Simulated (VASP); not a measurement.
# GaCo (Pm-3m) in VASP: single point with PBE

Aim: the single point of GaCo with PBE.

Program: VASP 6.6.1. These are calculated values, not measurements. Logs are shortened: lines on timing, memory, paths and dates and some standing lists are left out, and cuts for length are marked.

### 1 The cell of the first run

Symmetry: Pm-3m, No. 221, cubic system. Conventional cell: a = 2.878 Å, b = 2.878 Å, c = 2.878 Å, α = 90.00°, β = 90.00°, γ = 90.00°. Ga (site symmetry m-3m) has 8 Co at 2.49 Å and 6 Ga at 2.88 Å within 3.3 Å. Co (site symmetry m-3m) has 8 Ga at 2.49 Å and 6 Co at 2.88 Å within 3.3 Å.

### 2 Single point, PBE, collinear spin, antiferromagnetic start

File INCAR:

```
PREC = Accurate ; ENCUT = 520
EDIFF = 1E-7 ; ISMEAR = -1
SIGMA = 0.1 ; LREAL = F
LASPH = T ; NELM = 150
ALGO = Normal ; ISIF = 2
LWAVE = F ; LCHARG = F
ISPIN = 2 ; MAGMOM = 0 0 3 -3
LORBIT = 11 ; LMAXMIX = 4
GGA = PE ; NBANDS = 34
```

File KPOINTS:

```
Automatic mesh
0
Gamma
  12 6 12
```

File POSCAR:

```
GaCo
1.0
    2.8780000000      0.0000000000      0.0000000000
    0.0000000000      5.7560000000      0.0000000000
    0.0000000000      0.0000000000      2.8780000000
Ga Co
2 2
Direct
    0.5000000000      0.2500000000      0.5000000000
    0.5000000000      0.7500000000      0.5000000000
    0.0000000000      0.0000000000      0.0000000000
    0.0000000000      0.5000000000      0.0000000000
```

Potentials or basis: VASP PAW PBE potentials, release 64 (Ga_d, Co).

Command:

```
$ cat potpaw_PBE.64/Ga_d/POTCAR potpaw_PBE.64/Co/POTCAR > POTCAR
$ mpirun -np 1 vasp_std > vasp.out
```

OUTCAR:

```text
PREC = Accurate
   ENCUT = 520
   EDIFF = 1E-7
   ISMEAR = -1
   LREAL = F
   LASPH = T
   NELM = 150
   ISIF = 2
   ISPIN = 2
   LORBIT = 11
   GGA = PE

 ion  position               nearest neighbor table
   1  0.500  0.250  0.500-   3 2.49   4 2.49   3 2.49   4 2.49   3 2.49   4 2.49   3 2.49   4 2.49
                             2 2.88   2 2.88
   2  0.500  0.750  0.500-   3 2.49   4 2.49   3 2.49   4 2.49   3 2.49   4 2.49   3 2.49   4 2.49
                             1 2.88   1 2.88
   3  0.000  0.000  0.000-   1 2.49   2 2.49   1 2.49   2 2.49   1 2.49   2 2.49   1 2.49   2 2.49
                             4 2.88   4 2.88
   4  0.000  0.500  0.000-   1 2.49   2 2.49   1 2.49   2 2.49   1 2.49   2 2.49   1 2.49   2 2.49
                             3 2.88   3 2.88

  LATTYP: Found a simple tetragonal cell.
 ALAT       =     2.8780000000
 C/A-ratio  =     2.0000000000

  Lattice vectors:

 A1 = (  -2.8780000000,   0.0000000000,   0.0000000000)
 A2 = (   0.0000000000,   0.0000000000,   2.8780000000)
 A3 = (   0.0000000000,   5.7560000000,   0.0000000000)

Analysis of symmetry for initial positions (statically):
=====================================================================
 Subroutine PRICEL returns following result:

  LATTYP: Found a simple cubic cell.
 ALAT       =     2.8780000000
[... 12 lines left out ...]
 Subroutine GETGRP returns: Found 16 space group operations
 (whereof 16 operations were pure point group operations)
 out of a pool of 16 trial point group operations.

The static configuration has the point symmetry D_4h.

Analysis of symmetry for dynamics (positions and initial velocities):
=====================================================================
 Subroutine PRICEL returns following result:

  LATTYP: Found a simple cubic cell.
 ALAT       =     2.8780000000
[... 12 lines left out ...]
 Subroutine GETGRP returns: Found 16 space group operations
 (whereof 16 operations were pure point group operations)
 out of a pool of 16 trial point group operations.

The dynamic configuration has the point symmetry D_4h.

Analysis of structural, dynamic, and magnetic symmetry:
=====================================================================
 Subroutine PRICEL returns following result:

  LATTYP: Found a simple cubic cell.
 ALAT       =     2.8780000000
[... 12 lines left out ...]
 Subroutine GETGRP returns: Found 16 space group operations
 (whereof 16 operations were pure point group operations)
 out of a pool of 16 trial point group operations.

The overall configuration has the point symmetry D_4h.

 Subroutine INISYM returns: Found 16 space group operations
 (whereof 16 operations are pure point group operations),
 and found     2 'primitive' translations

----------------------------------------------------------------------------------------

                                     Primitive cell

  volume of cell :      23.8381

  direct lattice vectors                    reciprocal lattice vectors
     2.878000000  0.000000000  0.000000000     0.347463516  0.000000000  0.000000000
     0.000000000  2.878000000  0.000000000     0.000000000  0.347463516  0.000000000
     0.000000000  0.000000000  2.878000000     0.000000000  0.000000000  0.347463516

  length of vectors
     2.878000000  2.878000000  2.878000000     0.347463516  0.347463516  0.347463516

  position of ions in fractional coordinates (direct lattice)
     0.500000000  0.500000000  0.500000000
     0.000000000  0.000000000  0.000000000

  ion indices of the primitive-cell ions
   primitive index   ion index
                 1           1
                 2           3

----------------------------------------------------------------------------------------

 KPOINTS: Automatic mesh

Automatic generation of k-mesh.
 Grid dimensions read from file:
 generate k-points for:   12    6   12

 Generating k-lattice:

  Cartesian coordinates                     Fractional coordinates (reciprocal lattice)
     0.028955293  0.000000000  0.000000000     0.083333333  0.000000000  0.000000000
     0.000000000  0.028955293  0.000000000     0.000000000  0.166666667  0.000000000
     0.000000000  0.000000000  0.028955293     0.000000000  0.000000000  0.083333333

  Length of vectors
     0.028955293  0.028955293  0.028955293

  Shift w.r.t. Gamma in fractional coordinates (k-lattice)
     0.000000000  0.000000000  0.000000000

 Subroutine IBZKPT returns following result:
 ===========================================

 Found    112 irreducible k-points:

 Following reciprocal coordinates:
            Coordinates               Weight
  0.000000  0.000000  0.000000      1.000000
  0.083333  0.000000  0.000000      4.000000
  0.166667  0.000000  0.000000      4.000000
  0.250000  0.000000  0.000000      4.000000
  0.333333  0.000000  0.000000      4.000000
  0.416667  0.000000  0.000000      4.000000
[... 16 lines left out ...]
  0.083333  0.500000  0.000000      4.000000
  0.166667  0.500000  0.000000      4.000000
 [... further k-points ...]
   k-points           NKPTS =    112   k-points in BZ     NKDIM =    112   number of bands    NBANDS=     34
   number of dos      NEDOS =    301   number of ions     NIONS =      4
   total plane-waves  NPLWV =  27648
   dimension x,y,z NGX =    24 NGY =   48 NGZ =   24
   dimension x,y,z NGXF=    48 NGYF=   96 NGZF=   48
   ions per type =               2   2
   NGX,Y,Z   is equivalent  to a cutoff of  13.86, 13.86, 13.86 a.u.
   NGXF,Y,Z  is equivalent  to a cutoff of  27.73, 27.73, 27.73 a.u.
 SYSTEM =  unknown system
   PREC   = accura    normal or accurate (medium, high low for compatibility)
   ISTART =      0    job   : 0-new  1-cont  2-samecut
   ICHARG =      2    charge: 1-file 2-atom 10-const
   ISPIN  =      2    spin polarized calculation?
   LNONCOLLINEAR =      F non collinear calculations
   LSORBIT =      F    spin-orbit coupling
   LASPH  =      T    aspherical Exc in radial PAW
   ENCUT  =  520.0 eV  38.22 Ry    6.18 a.u.   5.35 10.70  5.35*2*pi/ulx,y,z
   NELM   =    150;   NELMIN=  2; NELMDL= -5     # of ELM steps
   EDIFF  = 0.1E-06   stopping-criterion for ELM
   LREAL  =      F    real-space projection
   EDIFFG = 0.1E-05   stopping-criterion for IOM
   NSW    =      0    number of steps for IOM
   IBRION =     -1    ionic relax: 0-MD 1-quasi-New 2-CG
   NFREE  =      0    steps in history (QN), initial steepest desc. (CG)
   ISIF   =      2    stress and relaxation
   ISYM   =      2    0-nonsym 1-usesym 2-fastsym
   POTIM  = 0.5000    time-step for ionic-motion
   TEBEG  =    0.0;   TEEND  =   0.0 temperature during run
   PSTRESS=    0.0 pullay stress
   NELECT =      44.0000    total number of electrons
   NUPDOWN=      -1.0000    fix difference up-down
   EMIN   =  10.00;   EMAX   =-10.00  energy-range for DOS
   EFERMI =   0.00;   METHOD = LEGACY
   ISMEAR =    -1;   SIGMA  =   0.10  broadening in eV -4-tet -1-fermi 0-gaus
   EFERMI_NEDOS =   21; number of points for ismear=-14 and -15
   IALGO  =     38    algorithm
   IMIX   =      4    mixing-type and parameters
     AMIX     =   0.40;   BMIX     =  1.00
     AMIX_MAG =   1.60;   BMIX_MAG =  1.00
  volume/ion in A,a.u.               =      11.92        80.43
  Fermi-wavevector in a.u.,A,eV,Ry     =   1.593890  3.012015 34.565389  2.540484
  Thomas-Fermi vector in A             =   2.692049
   LORBIT       =     11    0 simple, 1 ext, 2 COOP (PROOUT), +10 PAW based schemes
   GGA     = PE    functional components
   LHFCALC =     F    Hartree Fock is set to
   AEXX    =    0.0000 exact exchange contribution
   IVDW    =     0    specifies the selected vdW correction
   LEPSILON=     F    determine dielectric tensor
   LRPA    =     F    only Hartree local field effects (RPA)
 spin polarized calculation
  energy-cutoff  :      520.00
  volume of cell :       47.68
 maximum number of plane-waves:      1320
 NGX is ok and might be reduce to    24

 number of electron      44.0000036 magnetization       0.0000000

 number of electron      44.0000036 magnetization      -0.0000000

 Free energy of the ion-electron system (eV)
  ---------------------------------------------------
  ext. energy  EPLUGINS =         0.00000000
  ---------------------------------------------------
  free energy    TOTEN  =       -20.99890663 eV

  energy without entropy =      -20.92420798  energy(sigma->0) =      -20.96155730

 E-fermi :   9.7515     XC(G=0): -13.1895

 val. band max:        9.7426955947   @ k =   0.5000   0.5000   0.0833
 cond. band min:       9.7524861499   @ k =   0.4167   0.1667   0.0833
 fundamental gap:      0.0097905551
 Fermi energy:         9.7515334085

 spin component 1

 k-point     1 :       0.0000    0.0000    0.0000
  band No.  band energies     occupation
      1      -5.3868      1.00000
      2      -5.3866      1.00000
      3      -5.3318      1.00000
      4      -5.1387      1.00000
      5      -5.1387      1.00000
      6      -5.1339      1.00000
[... 877 lines left out ...]
     33      25.8260      0.00000
     34      25.8432      0.00000

 [... further k-points ...]

 spin component 2

 k-point     1 :       0.0000    0.0000    0.0000
  band No.  band energies     occupation
      1      -5.3868      1.00000
      2      -5.3866      1.00000
      3      -5.3318      1.00000
      4      -5.1387      1.00000
      5      -5.1387      1.00000
      6      -5.1339      1.00000
[... 877 lines left out ...]
     33      25.8260      0.00000
     34      25.8432      0.00000

 [... further k-points ...]

------------------------ aborting loop because EDIFF is reached ----------------------------------------

  FORCE on cell =-STRESS in cart. coord.  units (eV):
  Direction    XX          YY          ZZ          XY          YZ          ZX
  --------------------------------------------------------------------------------------
  -------------------------------------------------------------------------------------
  Total        0.3613342      0.3023997      0.3613342      0.0000000     -0.0000000      0.0000000
  in kB       12.1427574     10.1622413     12.1427574      0.0000000     -0.0000000      0.0000000
  external PRESSURE =      11.4825854 kB  Pullay stress =       0.0000000 kB

 VOLUME and BASIS-vectors are now :
 -----------------------------------------------------------------------------
  energy-cutoff  :      520.00
  volume of cell :       47.68
      direct lattice vectors                 reciprocal lattice vectors
     2.878000000  0.000000000  0.000000000     0.347463516  0.000000000  0.000000000
     0.000000000  5.756000000  0.000000000     0.000000000  0.173731758  0.000000000
     0.000000000  0.000000000  2.878000000     0.000000000  0.000000000  0.347463516

 POSITION                                       TOTAL-FORCE (eV/Angst)
 -----------------------------------------------------------------------------------
      1.43900      1.43900      1.43900        -0.000000     -0.000000     -0.000000
      1.43900      4.31700      1.43900        -0.000000     -0.000000     -0.000000
      0.00000      0.00000      0.00000         0.000000     -0.000000      0.000000
      0.00000      2.87800      0.00000         0.000000      0.000000      0.000000
 -----------------------------------------------------------------------------------
    total drift:                                0.000000     -0.000000     -0.000000

  FREE ENERGIE OF THE ION-ELECTRON SYSTEM (eV)
  ---------------------------------------------------
  free  energy   TOTEN  =       -20.9989066274 eV

  energy  without entropy=      -20.9242079823  energy(sigma->0) =      -20.96155730

 total charge

# of ion       s       p       d       tot
------------------------------------------
    1        0.847   0.888  10.052  11.787
    2        0.847   0.888  10.052  11.787
    3        0.389   0.453   7.512   8.353
    4        0.389   0.453   7.512   8.353
--------------------------------------------------
tot          2.471   2.681  35.127  40.279

 magnetization (x)

# of ion       s       p       d       tot
------------------------------------------
    1        0.000   0.000   0.000   0.000
    2        0.000   0.000   0.000   0.000
    3        0.000  -0.003   0.179   0.176
    4       -0.000   0.003  -0.179  -0.176
--------------------------------------------------
tot          0.000   0.000   0.000   0.000
```

Wall time 7.1 min (1 thread of Intel Xeon (Emerald Rapids), shared host); peak memory 0.39 GiB.

What came out:

```yaml
Free_energy: -20.9989 eV
Pressure: 1.1 GPa
Band_gap_on_the_k_mesh: zero (filled and empty bands overlap)
Net_moment: 0.00 μB per cell
Site_moments: Ga +0.00; Co +0.18, -0.18 μB
Valence_electrons_inside_the_program's_atomic_spheres: Ga 11.79; Co 8.35
```

Stress tensor (GPa, compression positive):
```
1.21 0.00 0.00
0.00 1.02 0.00
0.00 0.00 1.21
```

Levels at points of the mesh, in eV from the Fermi level:
Spin up:
```tsv
k point	band 20	band 21	band 22	band 23	band 24	band 25
(0.00, 0.00, 0.00)	-0.69	-0.69	-0.65	0.15	5.25	5.25
(0.50, 0.00, 0.00)	-1.19	-1.18	-0.68	-0.24	0.18	2.29
(0.00, 0.50, 0.00)	-1.20	-0.74	-0.65	1.03	1.15	7.11
(0.50, 0.50, 0.00)	-1.41	-1.01	-0.88	-0.05	0.23	4.81
(0.50, 0.00, 0.50)	-0.36	-0.16	-0.02	0.70	2.29	3.21
(0.50, 0.50, 0.50)	-0.02	0.51	0.51	0.59	0.59	1.84
```
Spin down:
```csv
k point,band 19,band 20,band 21,band 22,band 23,band 24,band 25,band 26
"(0.00, 0.00, 0.00)",-0.74,-0.69,-0.69,-0.65,0.15,5.25,5.25,5.25
"(0.50, 0.00, 0.00)",-1.71,-1.19,-1.18,-0.68,-0.24,0.18,2.29,3.21
"(0.00, 0.50, 0.00)",-1.20,-1.20,-0.74,-0.65,1.03,1.15,7.11,7.11
"(0.50, 0.50, 0.00)",-1.49,-1.41,-1.01,-0.88,-0.05,0.23,4.81,4.86
"(0.50, 0.00, 0.50)",-1.18,-0.36,-0.16,-0.02,0.70,2.29,3.21,3.89
"(0.50, 0.50, 0.50)",-0.36,-0.02,0.51,0.51,0.59,0.59,1.84,1.90
```
